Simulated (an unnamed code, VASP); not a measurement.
Al8H: VASP beside the unnamed code

File INCAR:

```
SYSTEM = Al8H
  PREC = Accurate
  ENCUT = 520
  EDIFF = 1E-7
  ISMEAR = 0
  SIGMA = 0.1
  LREAL = Auto
  LASPH = .TRUE.
  NELM = 100
  ALGO = Normal
  ISIF = 2
  LWAVE = .FALSE.
  LCHARG = .TRUE.
  LDIPOL = .TRUE.
  IDIPOL = 3
  DIPOL = 0.5 0.5 0.292
  GGA = PE
  LELF = .TRUE.
  LVHAR = .TRUE.
  LVACPOTAV = .TRUE.
  NBANDS = 40
```

Contents of KPOINTS:

```
regular mesh
0
G
  5 4 1
  0 0 0
```

File POSCAR:

```
Al8H
1.0
    5.7135165837      0.0000000000      0.0000000000
    0.0000000000      8.0801326415      0.0000000000
    0.0000000000      0.0000000000     22.2432786975
Al H
16 2
Direct
    0.2500000000      0.2500000000      0.1798296040
    0.2500000000      0.7500000000      0.1798296040
    0.7500000000      0.2500000000      0.1798296040
    0.7500000000      0.7500000000      0.1798296040
    0.0000000000      0.0000000000      0.2440458181
    0.0000000000      0.5000000000      0.2440458181
    0.5000000000      0.0000000000      0.2440458181
    0.5000000000      0.5000000000      0.2440458181
    0.2500000000      0.2500000000      0.3102598702
    0.2500000000      0.7500000000      0.3102598702
    0.7500000000      0.2500000000      0.3102598702
    0.7500000000      0.7500000000      0.3102598702
    0.0000000000      0.0000000000      0.3705963860
    0.0000000000      0.5000000000      0.3705963860
    0.5000000000      0.0000000000      0.3705963860
    0.5000000000      0.5000000000      0.3705963860
    0.7500000000     -0.1383021851      0.4195999531
    0.7500000000      0.1383021851      0.4195999531
```

Input for the unnamed code:

```yaml
crystal:
  lattice:
    - [5.7135165837, 0.0, 0.0]
    - [0.0, 8.0801326415, 0.0]
    - [0.0, 0.0, 22.2432786975]
  atoms:
    - { symbol: Al, position: [0.25, 0.25, 0.179829604] }
    - { symbol: Al, position: [0.25, 0.75, 0.179829604] }
    - { symbol: Al, position: [0.75, 0.25, 0.179829604] }
    - { symbol: Al, position: [0.75, 0.75, 0.179829604] }
    - { symbol: Al, position: [0.0, 0.0, 0.2440458181] }
    - { symbol: Al, position: [0.0, 0.5, 0.2440458181] }
    - { symbol: Al, position: [0.5, 0.0, 0.2440458181] }
    - { symbol: Al, position: [0.5, 0.5, 0.2440458181] }
    - { symbol: Al, position: [0.25, 0.25, 0.3102598702] }
    - { symbol: Al, position: [0.25, 0.75, 0.3102598702] }
    - { symbol: Al, position: [0.75, 0.25, 0.3102598702] }
    - { symbol: Al, position: [0.75, 0.75, 0.3102598702] }
    - { symbol: Al, position: [0.0, 0.0, 0.370596386] }
    - { symbol: Al, position: [0.0, 0.5, 0.370596386] }
    - { symbol: Al, position: [0.5, 0.0, 0.370596386] }
    - { symbol: Al, position: [0.5, 0.5, 0.370596386] }
    - { symbol: H, position: [0.75, -0.1383021851, 0.4195999531] }
    - { symbol: H, position: [0.75, 0.1383021851, 0.4195999531] }
basis:
  ecutwfc: 420
kpoints:
  mp_grid: { grid: [5, 4, 1] }
hamiltonian:
  xc: pbe
  pseudopotentials: { kind: paw, paw: { folder: soft_1 } }
scf:
  occupations: { method: gaussian, width: 0.1 }
output:
  forces: true
  eigenvalues: true
efield:
  axis: 3
  dipole_correction: true
  ramp_width: 0.04
```

Alike in both runs: task single point; functional PBE; k mesh 5 × 4 × 1; occupations gaussian, width 0.1 eV; no spin polarisation.

|  | VASP | unnamed code |
| --- | --- | --- |
| version | VASP 6.6.1 | unnamed code |
| potentials or method | VASP PAW PBE potentials, release 64 (Al, H) | scalar-relativistic, plane waves, PAW |
| plane-wave cutoff (eV) | 520 | 420 |
| valence electrons in the cell | 50 | 50 |

|  | VASP | unnamed code | unnamed code less VASP |
| --- | --- | --- | --- |
| gap on the k mesh at the Fermi level (eV) | none | none | - |
| rms of the force components (eV/Å) | 0.327 | 0.327 | -0.0001 |
| work function, face that differs most (eV) | 4.07 | 4.07 | -0.004 |

Atom by atom the forces differ by 0.001 eV/Å (rms over components). A gap of «none» marks a metal or a gap that the smearing closes. The functional is the same, so the differences come from potentials, cutoffs and numerics.

How long it took:

- unnamed code: 38 s of wall time on 1 thread of an Arm Neoverse V2, started by `dft run input.yaml --threads 1 --pin off --max-ram 3072MiB --backend cpu --events-out ev --progress --plain --runs-dir out`.

Each time is that of a single run on a shared host, so it is rough. A time includes anything else that the run computed. The unnamed code was a development build. These times show the scale of the cost.
